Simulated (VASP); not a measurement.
Wanted: the native input for a VASP 6.6.1 run.

| Quantity | Value |
| --- | --- |
| Task | single point |
| Functional | PBE |
| Potentials or basis | VASP PAW PBE potentials, release 64 (Sn_d, Te) |
| Cutoff | 500 eV |
| k mesh | 8 × 8 × 6 |
| Occupations | gaussian, width 0.01 eV |
| Spin | no spin polarisation |
| Dipole correction | no |
| Further INCAR settings | ALGO = Normal; EDIFF = 1e-06; NBANDS = 28 |

The structure of SnTe lies in POSCAR:

```
SnTe
1.0
    4.5331959433      0.0000000000      0.0000000000
    0.0000000000      4.5331959433      0.0000000000
    0.0000000000      0.0000000000      6.4109071428
Sn Te
2 2
Direct
    0.0000000000      0.0000000000      0.0000000000
    0.5000000000      0.5000000000      0.5000000000
    0.5000000000      0.5000000000      0.0000000000
    0.0000000000      0.0000000000      0.5000000000
```

One way to write it, as run:

INCAR

```
SYSTEM = SnTe
PREC = Accurate
ENCUT = 500
EDIFF = 1E-6
ISMEAR = 0
SIGMA = 0.01
LREAL = .FALSE.
LASPH = .TRUE.
NELM = 120
ALGO = Normal
ISIF = 2
LWAVE = .FALSE.
LCHARG = .FALSE.
GGA = PE
NBANDS = 28
GGA_COMPAT = .FALSE.
```

KPOINTS

```
regular mesh
0
G
  8 8 6
  0 0 0
```

Potentials or basis: VASP PAW PBE potentials, release 64 (Sn_d, Te).

Run with:

```console
$ cat potpaw_PBE.64/Sn_d/POTCAR potpaw_PBE.64/Te/POTCAR > POTCAR
$ mpirun -np 1 vasp_std > vasp.out
```

It gave:

The pressure is 0.0 GPa and the band gap on the k mesh is 0.05 eV.

Caveat: semilocal functionals underestimate gaps, and a narrow one can read as zero; spin-orbit coupling is left out, which moves the levels of the heavy elements.

Run time: 2.6 min on 1 thread of Intel Xeon 8481C, on a shared host, peak memory 0.36 GiB.
